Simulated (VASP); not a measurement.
# MoS2 (P6_3/mmc) in VASP: notebook

The runs below take MoS2 through single point, with r2SCAN.

All numbers are computed with VASP 6.6.1; they aren't measurements. Logs are shortened: lines on timing, memory, paths and dates and some standing lists are left out, and cuts for length are marked.

### Step 1. The cell of the first run

The structure is hexagonal, space group P6_3/mmc (No. 194). The conventional cell has a = 3.173 Å, b = 3.173 Å, c = 12.187 Å, α = 90.00°, β = 90.00°, γ = 120.00°. Within 3.2 Å of Mo (site symmetry -6m2) lie 6 S at 2.40 Å and 6 Mo at 3.17 Å. Within 3.2 Å of S (site symmetry 3m) lie 3 Mo at 2.40 Å and 7 S at 3.11 to 3.17 Å.

### Step 2. Single point, r2SCAN (uniaxial z strain -2.0%)

Contents of POSCAR:

```
MoS2
1.0
    3.1730199293      0.0000000000      0.0000000000
   -1.5865099647      2.7479158655      0.0000000000
    0.0000000000      0.0000000000     12.1871780400
Mo S
2 4
Direct
    0.3333333333      0.6666666667      0.2500000000
    0.6666666667      0.3333333333      0.7500000000
    0.6666666667      0.3333333333      0.3774216145
    0.6666666667      0.3333333333      0.1225783855
    0.3333333333      0.6666666667      0.8774216145
    0.3333333333      0.6666666667      0.6225783855
```

Contents of INCAR.step1:

```
  PREC = Accurate
  ENCUT = 520
  ISMEAR = 0
  SIGMA = 0.01
  LREAL = F
  LASPH = T
  NELM = 100
  NBANDS = 35
  GGA = PE
  ALGO = Normal
  EDIFF = 1E-4
  LWAVE = T
  LCHARG = F
```

Contents of INCAR.step2:

```
  PREC = Accurate
  ENCUT = 520
  EDIFF = 1E-6
  ISMEAR = 0
  SIGMA = 0.01
  LREAL = F
  LASPH = T
  NELM = 100
  ALGO = Normal
  ISIF = 2
  LWAVE = F
  LCHARG = F
  METAGGA = R2SCAN
  LMIXTAU = T
  NBANDS = 35
  ISTART = 1
```

Contents of KPOINTS:

```
Automatic mesh
0
Gamma
  12 12 2
```

Potentials or basis: VASP PAW PBE potentials, release 64 (Mo_sv, S).

Command:

```
> cat potpaw_PBE.64/Mo_sv/POTCAR potpaw_PBE.64/S/POTCAR > POTCAR
> cp INCAR.step1 INCAR
> mpirun -np 1 vasp_std > vasp.out
> cp INCAR.step2 INCAR
> mpirun -np 1 vasp_std > vasp.out
```

OUTCAR:

```text
PREC = Accurate
   ENCUT = 520
   EDIFF = 1E-6
   ISMEAR = 0
   LREAL = F
   LASPH = T
   NELM = 100
   ISIF = 2
   METAGGA = R2SCAN
   ISTART = 1

 ion  position               nearest neighbor table
   1  0.333  0.667  0.250-   3 2.40   4 2.40   3 2.40   4 2.40   3 2.40   4 2.40
   2  0.667  0.333  0.750-   5 2.40   6 2.40   5 2.40   6 2.40   5 2.40   6 2.40
   3  0.667  0.333  0.377-   1 2.40   1 2.40   1 2.40
   4  0.667  0.333  0.123-   1 2.40   1 2.40   1 2.40
   5  0.333  0.667  0.877-   2 2.40   2 2.40   2 2.40
   6  0.333  0.667  0.623-   2 2.40   2 2.40   2 2.40

  LATTYP: Found a hexagonal cell.
 ALAT       =     3.1730199293
 C/A-ratio  =     3.8408766133

  Lattice vectors:

 A1 = (   3.1730199293,   0.0000000000,   0.0000000000)
 A2 = (  -1.5865099647,   2.7479158655,   0.0000000000)
 A3 = (   0.0000000000,   0.0000000000,  12.1871780400)

Analysis of symmetry for initial positions (statically):
=====================================================================
 Subroutine PRICEL returns:
 Original cell was already a primitive cell.

 Routine SETGRP: Setting up the symmetry group for a
 hexagonal supercell.

 Subroutine GETGRP returns: Found 24 space group operations
 (whereof 12 operations were pure point group operations)
 out of a pool of 24 trial point group operations.

The static configuration has the point symmetry D_3d.
 The point group associated with its full space group is D_6h.

Analysis of symmetry for dynamics (positions and initial velocities):
=====================================================================
 Subroutine PRICEL returns:
 Original cell was already a primitive cell.

 Routine SETGRP: Setting up the symmetry group for a
 hexagonal supercell.

 Subroutine GETGRP returns: Found 24 space group operations
 (whereof 12 operations were pure point group operations)
 out of a pool of 24 trial point group operations.

The dynamic configuration has the point symmetry D_3d.
 The point group associated with its full space group is D_6h.

 Subroutine INISYM returns: Found 24 space group operations
 (whereof 12 operations are pure point group operations),
 and found     1 'primitive' translations

----------------------------------------------------------------------------------------

                                     Primitive cell

  volume of cell :     106.2623

  direct lattice vectors                    reciprocal lattice vectors
     3.173019929  0.000000000  0.000000000     0.315157176  0.181956080  0.000000000
    -1.586509965  2.747915865  0.000000000     0.000000000  0.363912161  0.000000000
     0.000000000  0.000000000 12.187178040     0.000000000  0.000000000  0.082053450

  length of vectors
     3.173019929  3.173019929 12.187178040     0.363912161  0.363912161  0.082053450

  position of ions in fractional coordinates (direct lattice)
     0.333333333  0.666666667  0.250000000
     0.666666667  0.333333333  0.750000000
     0.666666667  0.333333333  0.377421615
     0.666666667  0.333333333  0.122578385
     0.333333333  0.666666667  0.877421615
     0.333333333  0.666666667  0.622578385

  ion indices of the primitive-cell ions
   primitive index   ion index
                 1           1
                 2           2
                 3           3
                 4           4
                 5           5
                 6           6

----------------------------------------------------------------------------------------

 KPOINTS: Automatic mesh

Automatic generation of k-mesh.
 Grid dimensions read from file:
 generate k-points for:   12   12    2

 Generating k-lattice:

  Cartesian coordinates                     Fractional coordinates (reciprocal lattice)
     0.026263098  0.015163007  0.000000000     0.083333333  0.000000000  0.000000000
     0.000000000  0.030326013  0.000000000     0.000000000  0.083333333  0.000000000
     0.000000000  0.000000000  0.041026725     0.000000000  0.000000000  0.500000000

  Length of vectors
     0.030326013  0.030326013  0.041026725

  Shift w.r.t. Gamma in fractional coordinates (k-lattice)
     0.000000000  0.000000000  0.000000000

 Subroutine IBZKPT returns following result:
 ===========================================

 Found     38 irreducible k-points:

 Following reciprocal coordinates:
            Coordinates               Weight
  0.000000  0.000000  0.000000      1.000000
  0.083333  0.000000  0.000000      6.000000
  0.166667  0.000000  0.000000      6.000000
  0.250000  0.000000  0.000000      6.000000
  0.333333  0.000000  0.000000      6.000000
  0.416667  0.000000  0.000000      6.000000
[... 16 lines left out ...]
  0.250000  0.000000  0.500000      6.000000
  0.333333  0.000000  0.500000      6.000000
 [... further k-points ...]
   k-points           NKPTS =     38   k-points in BZ     NKDIM =     38   number of bands    NBANDS=     35
   number of dos      NEDOS =    301   number of ions     NIONS =      6
   total plane-waves  NPLWV =  55296
   dimension x,y,z NGX =    24 NGY =   24 NGZ =   96
   dimension x,y,z NGXF=    48 NGYF=   48 NGZF=  192
   ions per type =               2   4
   NGX,Y,Z   is equivalent  to a cutoff of  12.57, 12.57, 13.10 a.u.
   NGXF,Y,Z  is equivalent  to a cutoff of  25.15, 25.15, 26.19 a.u.
 SYSTEM =  unknown system
   PREC   = accura    normal or accurate (medium, high low for compatibility)
   ISTART =      1    job   : 0-new  1-cont  2-samecut
   ICHARG =      0    charge: 1-file 2-atom 10-const
   ISPIN  =      1    spin polarized calculation?
   LNONCOLLINEAR =      F non collinear calculations
   LSORBIT =      F    spin-orbit coupling
   LASPH  =      T    aspherical Exc in radial PAW
   ENCUT  =  520.0 eV  38.22 Ry    6.18 a.u.   5.90  5.90 22.66*2*pi/ulx,y,z
   NELM   =    100;   NELMIN=  2; NELMDL=  0     # of ELM steps
   EDIFF  = 0.1E-05   stopping-criterion for ELM
   LREAL  =      F    real-space projection
   EDIFFG = 0.1E-04   stopping-criterion for IOM
   NSW    =      0    number of steps for IOM
   IBRION =     -1    ionic relax: 0-MD 1-quasi-New 2-CG
   NFREE  =      0    steps in history (QN), initial steepest desc. (CG)
   ISIF   =      2    stress and relaxation
   ISYM   =      2    0-nonsym 1-usesym 2-fastsym
   POTIM  = 0.5000    time-step for ionic-motion
   TEBEG  =    0.0;   TEEND  =   0.0 temperature during run
   PSTRESS=    0.0 pullay stress
   NELECT =      52.0000    total number of electrons
   NUPDOWN=      -1.0000    fix difference up-down
   EMIN   =  10.00;   EMAX   =-10.00  energy-range for DOS
   EFERMI =   0.00;   METHOD = LEGACY
   ISMEAR =     0;   SIGMA  =   0.01  broadening in eV -4-tet -1-fermi 0-gaus
   EFERMI_NEDOS =   21; number of points for ismear=-14 and -15
   IALGO  =     38    algorithm
   IMIX   =      4    mixing-type and parameters
     AMIX     =   0.40;   BMIX     =  1.00
     AMIX_MAG =   1.60;   BMIX_MAG =  1.00
  volume/ion in A,a.u.               =      17.71       119.52
  Fermi-wavevector in a.u.,A,eV,Ry     =   1.290079  2.437895 22.644212  1.664303
  Thomas-Fermi vector in A             =   2.421932
   LORBIT       =      0    0 simple, 1 ext, 2 COOP (PROOUT), +10 PAW based schemes
   METAGGA = R2SCAN    functional components
   LHFCALC =     F    Hartree Fock is set to
   AEXX    =    0.0000 exact exchange contribution
   IVDW    =     0    specifies the selected vdW correction
   LEPSILON=     F    determine dielectric tensor
   LRPA    =     F    only Hartree local field effects (RPA)
 non-spin polarized calculation
 Gauss-broadening in eV      SIGMA  =   0.01
  energy-cutoff  :      520.00
  volume of cell :      106.26
 maximum number of plane-waves:      2892
 NGX is ok and might be reduce to    24

 number of electron      52.0000001 magnetization

 Free energy of the ion-electron system (eV)
  ---------------------------------------------------
  ext. energy  EPLUGINS =         0.00000000
  ---------------------------------------------------
  free energy    TOTEN  =       -90.03287820 eV

  energy without entropy =      -90.03287820  energy(sigma->0) =      -90.03287820

 E-fermi :   7.6529     XC(G=0): -11.5566

 val. band max:        7.5808446239   @ k =   0.0000   0.0000   0.0000
 cond. band min:       8.5265534094   @ k =   0.1667   0.1667   0.0000
 fundamental gap:      0.9457087855
 Fermi energy:         7.6528736665

 k-point     1 :       0.0000    0.0000    0.0000
  band No.  band energies     occupation
      1     -55.9900      2.00000
      2     -55.9900      2.00000
      3     -29.4110      2.00000
      4     -29.4109      2.00000
      5     -29.1905      2.00000
      6     -29.1905      2.00000
[... 27 lines left out ...]
     34      10.1018      0.00000
     35      13.5769      0.00000

 k-point     2 :       0.0833    0.0000    0.0000
  band No.  band energies     occupation
      1     -55.9871      2.00000
      2     -55.9871      2.00000
      3     -29.4053      2.00000
      4     -29.4051      2.00000
      5     -29.2189      2.00000
      6     -29.2189      2.00000
[... 27 lines left out ...]
     34       9.9918      0.00000
     35      14.0822      0.00000

 k-point     3 :       0.1667    0.0000    0.0000
  band No.  band energies     occupation
      1     -55.9792      2.00000
      2     -55.9792      2.00000
      3     -29.3896      2.00000
      4     -29.3895      2.00000
      5     -29.2962      2.00000
      6     -29.2962      2.00000
[... 27 lines left out ...]
     34      10.4509      0.00000
     35      15.1305      0.00000
[... 723 lines left out ...]
 k-point    23 :       0.2500    0.0000    0.5000
  band No.  band energies     occupation
      1     -55.9683      2.00000
      2     -55.9683      2.00000
      3     -29.4002      2.00000
      4     -29.4002      2.00000
      5     -29.3680      2.00000
      6     -29.3680      2.00000
[... 27 lines left out ...]
     34      10.8346      0.00000
     35      15.4450      0.00000

 k-point    24 :       0.3333    0.0000    0.5000
  band No.  band energies     occupation
      1     -55.9575      2.00000
      2     -55.9575      2.00000
      3     -29.5026      2.00000
      4     -29.5026      2.00000
      5     -29.3464      2.00000
      6     -29.3464      2.00000
[... 27 lines left out ...]
     34      11.1576      0.00000
     35      14.6703      0.00000

 [... further k-points ...]
[... 5 lines left out ...]
  --------------------------------------------------------------------------------------
  -------------------------------------------------------------------------------------
  Total        1.0468216      1.0468216      1.5185963     -0.0000000     -0.0000000      0.0000000
  in kB       15.7835201     15.7835201     22.8967332     -0.0000000     -0.0000000      0.0000000
  external PRESSURE =      18.1545911 kB  Pullay stress =       0.0000000 kB

 VOLUME and BASIS-vectors are now :
 -----------------------------------------------------------------------------
  energy-cutoff  :      520.00
  volume of cell :      106.26
      direct lattice vectors                 reciprocal lattice vectors
     3.173019929  0.000000000  0.000000000     0.315157176  0.181956080  0.000000000
    -1.586509965  2.747915865  0.000000000     0.000000000  0.363912161  0.000000000
     0.000000000  0.000000000 12.187178040     0.000000000  0.000000000  0.082053450

 POSITION                                       TOTAL-FORCE (eV/Angst)
 -----------------------------------------------------------------------------------
     -0.00000      1.83194      3.04679        -0.000000      0.000000      0.000000
      1.58651      0.91597      9.14038         0.000000      0.000000      0.000000
      1.58651      0.91597      4.59970         0.000000     -0.000000     -0.048256
      1.58651      0.91597      1.49388         0.000000     -0.000000      0.048256
     -0.00000      1.83194     10.69329        -0.000000     -0.000000     -0.048256
     -0.00000      1.83194      7.58747        -0.000000     -0.000000      0.048256
 -----------------------------------------------------------------------------------
    total drift:                               -0.000000      0.000000     -0.000000

  FREE ENERGIE OF THE ION-ELECTRON SYSTEM (eV)
  ---------------------------------------------------
  free  energy   TOTEN  =       -90.0328782021 eV

  energy  without entropy=      -90.0328782021  energy(sigma->0) =      -90.03287820
```

It took 5.5 min on 1 thread of AMD EPYC 7R13, shared host; peak memory 0.3 GiB.

Results:

```
Free energy            : -90.0329 eV
Pressure               : 1.8 GPa
Largest force          : 0.048 eV/Å
Band gap on the k mesh : 0.95 eV (least direct gap 1.73 eV)
```

Forces on the atoms (eV/Å):
```
Mo   0.000  0.000  0.000
Mo   0.000  0.000  0.000
S    0.000  0.000 -0.048
S    0.000  0.000  0.048
S    0.000  0.000 -0.048
S    0.000  0.000  0.048
```

Stress tensor (GPa, compression positive):
```
1.58 0.00 0.00
0.00 1.58 0.00
0.00 0.00 2.29
```

Caveat: the cell differs from its parent crystal (uniaxial z strain -2.0%); the PAW data sets were made with another functional, which shifts forces and pressure a little. A k mesh can miss the band edges.

(Part 1 of 2 ends here.)
